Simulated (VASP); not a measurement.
Wanted: the native input for a VASP 6.6.1 run.

```yaml
Task: single point
Functional: PBEsol
Potentials_or_basis: VASP PAW PBE potentials, release 64 (Mg, S)
Cutoff: 600 eV
k_mesh: 6 × 6 × 4
Occupations: gaussian, width 0.1 eV
Spin: no spin polarisation
Dipole_correction: no
Further_INCAR_settings: ALGO = Normal; EDIFF = 1e-06; NBANDS = 16
```

The structure of MgS lies in POSCAR:

```
MgS
1.0
    3.8820927072      0.0000000000      0.0000000000
    0.0000000000      3.8820927072      0.0000000000
    0.0000000000      0.0000000000      4.9477052040
Mg S
2 2
Direct
    0.0000000000      0.0000000000      0.0000000000
    0.5000000000      0.5000000000      0.5000000000
    0.5000000000      0.5000000000      0.0000000000
    0.0000000000      0.0000000000      0.5000000000
```

One way to write it, as run:

INCAR

```
SYSTEM = MgS
PREC = Accurate ; ENCUT = 600
EDIFF = 1E-6 ; ISMEAR = 0
SIGMA = 0.1 ; LREAL = .FALSE.
LASPH = .TRUE. ; NELM = 120
ALGO = Normal ; ISIF = 2
LWAVE = .FALSE. ; LCHARG = .FALSE.
GGA = PS ; NBANDS = 16
GGA_COMPAT = .FALSE.
```

KPOINTS

```
regular mesh
0
G
  6 6 4
  0 0 0
```

Potentials or basis: VASP PAW PBE potentials, release 64 (Mg, S).

The run is started by

```sh
$ cat potpaw_PBE.64/Mg/POTCAR potpaw_PBE.64/S/POTCAR > POTCAR
$ mpirun -np 1 vasp_std > vasp.out
```

Results of the run:

```
Pressure               : -3.3 GPa
Band gap on the k mesh : 2.26 eV
```

Caveat: the stress differs along the axes, from -6 to 3 GPa; the PAW data sets were made with another functional, which shifts forces and pressure a little.

Wall time 29 s on 1 thread of Intel(R) Xeon(R) Processor (Emerald Rapids), with other jobs on the host, peak memory 0.21 GiB.
